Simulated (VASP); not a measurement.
SrAlGeH: single point with LDA

Crystal: SrAlGeH.

```
Sr Al Ge H
1.0
     4.26579    0.00000    0.00000
    -2.13290    3.69428    0.00000
     0.00000    0.00000    4.96727
Sr Al Ge H
1 1 1 1
Direct
  0.33333 0.66667 0.00460
  0.00000 0.00000 0.45805
  0.66667 0.33333 0.56130
  0.00000 0.00000 0.10525
```

```yaml
Program: VASP 6.6.1
Task: single point
Functional: LDA
Potentials_or_basis: VASP PAW LDA potentials, release 64 (Sr_sv, Al, Ge_d, H)
Cutoff: 500 eV
k_mesh: 6 × 6 × 4
Occupations: gaussian, width 0.1 eV
Spin: no spin polarisation
Dipole_correction: no
Further_INCAR_settings: ALGO = Normal; EDIFF = 1e-06; NBANDS = 22
```

- Pressure: -3.6 GPa
- Largest force: 0.073 eV/Å
- Band gap on the k mesh: 0.66 eV (least direct gap 1.33 eV)

Forces on the atoms (eV/Å):
```
Sr   0.000  0.000 -0.065
Al   0.000  0.000  0.073
Ge   0.000  0.000  0.002
H    0.000  0.000 -0.010
```

Stress tensor (GPa, compression positive):
```
-3.78  0.00  0.00
 0.00 -3.78  0.00
 0.00  0.00 -3.27
```

Levels at points of the mesh, in eV from the valence-band top:
| k point | band 11 | band 12 | band 13 | band 14 | band 15 | band 16 | band 17 | band 18 |
| --- | --- | --- | --- | --- | --- | --- | --- | --- |
| (0.00, 0.00, 0.00) | -4.62 | -1.43 | -0.60 | -0.60 | 1.24 | 3.13 | 3.13 | 4.32 |
| (0.50, 0.00, 0.00) | -6.36 | -3.16 | -1.45 | -0.67 | 0.66 | 2.09 | 2.79 | 3.09 |
| (0.00, 0.00, 0.50) | -6.00 | -0.18 | -0.18 | 0.00 | 1.35 | 1.86 | 1.86 | 2.73 |
| (0.50, 0.00, 0.50) | -5.75 | -4.01 | -1.79 | -1.56 | 1.37 | 3.20 | 4.45 | 4.78 |

It took 22 s on 1 thread of Intel(R) Xeon(R) Processor (Emerald Rapids), with other jobs on the host, peak memory 0.19 GiB.

Caveat: the cell stands under tension. A k mesh can miss the band edges.
